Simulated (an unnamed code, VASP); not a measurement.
## Two plane-wave programs on La

Contents of INCAR:

```
  PREC = Accurate
  ENCUT = 520
  EDIFF = 1E-6
  ISMEAR = 0
  SIGMA = 0.15
  LREAL = False
  LASPH = True
  NELM = 60
  ALGO = Fast
  ISIF = 2
  LWAVE = False
  LCHARG = False
  GGA = PS
  NBANDS = 30
```

Contents of KPOINTS:

```
regular mesh
0
Gamma
  12 12 4
```

Contents of POSCAR:

```
La
1.0
    3.8077000000      0.0000000000      0.0000000000
   -1.9038500000      3.2975649300      0.0000000000
    0.0000000000      0.0000000000     12.2730000000
La
4
Direct
    0.0000000000      0.0000000000      0.0000000000
    0.0000000000      0.0000000000      0.5000000000
    0.3333333333      0.6666666667      0.2500000000
    0.6666666667      0.3333333333      0.7500000000
```

Input for the unnamed code:

```yaml
crystal:
  lattice:
    - [3.8077, 0.0, 0.0]
    - [-1.90385, 3.29756493, 0.0]
    - [0.0, 0.0, 12.273]
  atoms:
    - { symbol: La, position: [0.0, 0.0, 0.0] }
    - { symbol: La, position: [0.0, 0.0, 0.5] }
    - { symbol: La, position: [0.3333333333, 0.6666666667, 0.25] }
    - { symbol: La, position: [0.6666666667, 0.3333333333, 0.75] }
basis:
  ecutwfc: 420
kpoints:
  mp_grid: { grid: [12, 12, 4] }
hamiltonian:
  xc: pbesol
scf:
  occupations: { method: gaussian, width: 0.15 }
output:
  forces: true
  stress: true
  eigenvalues: true
```

Alike in both runs: task single point; functional PBEsol; k mesh 12 × 12 × 4; occupations gaussian, width 0.15 eV; no spin polarisation.

```csv
,VASP,unnamed code
version,VASP 6.6.1,unnamed code
potentials or method,"VASP PAW PBE potentials, release 64 (La)","scalar-relativistic, plane waves, PAW"
plane-wave cutoff (eV),520,420
valence electrons in the cell,44,44
```

The unnamed code gave:

- gap on the k mesh at the Fermi level (eV): none
- pressure (GPa): -2.9
- traceless stress, the component that is largest in VASP (GPa): -0.06

Problem. Estimate VASP's values.

Solution. gap on the k mesh at the Fermi level (eV): none; pressure (GPa): -2.8; traceless stress, the component that is largest in VASP (GPa): -0.06.

VASP's potentials were made for PBE, not for PBEsol. A gap of «none» marks a metal or a gap that the smearing closes. The functional is the same, so the differences come from potentials, cutoffs and numerics.

Spin-orbit coupling is off throughout.

Run times:

- unnamed code: 5 s of wall time on 4 threads of an Intel Xeon at 2.7 GHz, started by `dft run input.yaml --threads 4 --pin off --max-ram 10240MiB --backend cpu --events-out ev --progress --plain --runs-dir out`.

Each time is that of a single run on a host shared with other jobs, which can slow it. A time includes anything else that the run computed. The unnamed code was a development build. These times show the scale of the cost.
